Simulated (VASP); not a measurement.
Here is a VASP 6.6.1 calculation.

Contents of INCAR:

```
  PREC = Accurate
  ENCUT = 400
  EDIFF = 1E-8
  ISMEAR = -1
  SIGMA = 0.05
  LREAL = F
  LASPH = T
  NELM = 200
  ALGO = Normal
  ISIF = 2
  LWAVE = F
  LCHARG = F
  ISPIN = 2
  MAGMOM = 7 0
  LORBIT = 11
  LMAXMIX = 6
  GGA = PE
  LEFG = T
  NBANDS = 28
  GGA_COMPAT = F
```

The input KPOINTS:

```
regular mesh
0
Gamma
  11 11 11
```

File POSCAR:

```
CmBi
1.0
   -0.0632800000      3.1640000000      3.1640000000
    3.1640000000     -0.0632800000      3.1640000000
    3.1007200000      3.1007200000      0.0000000000
Cm Bi
1 1
Direct
    0.5000000000      0.5000000000      0.5000000000
    0.0000000000      0.0000000000      0.0000000000
```

Potentials or basis: VASP PAW PBE potentials, release 64 (Cm, Bi_d).

Run with:

```sh
$ cat potpaw_PBE.64/Cm/POTCAR potpaw_PBE.64/Bi_d/POTCAR > POTCAR
$ mpirun -np 1 vasp_std > vasp.out
```

Problem. Estimate the net moment.

Solution. 6.99 μB per cell.

Problem. What does it give for the band gap on the k mesh?

Solution. Zero (filled and empty bands overlap).

Electric field gradients, principal values (V/Å²):
```tsv
atom	least	middle	greatest (by size)
1 Cm	-1.374	-2.918	4.292
2 Bi	-0.370	-2.668	3.039
```

Caveat: the cell differs from its parent crystal (xy shear strain of -4 %); the magnetic or orbital state may not be the lowest; without QUAD_EFG the Cq values of the log hold for a quadrupole moment of 1 mb, not for the nuclei; spin-orbit coupling is left out, which moves the levels of the heavy elements.

The VASP run behind this (2 atoms in its input) took 31 min on one MPI rank of Intel Xeon 8259CL. The host was shared with other jobs, which can slow a run.
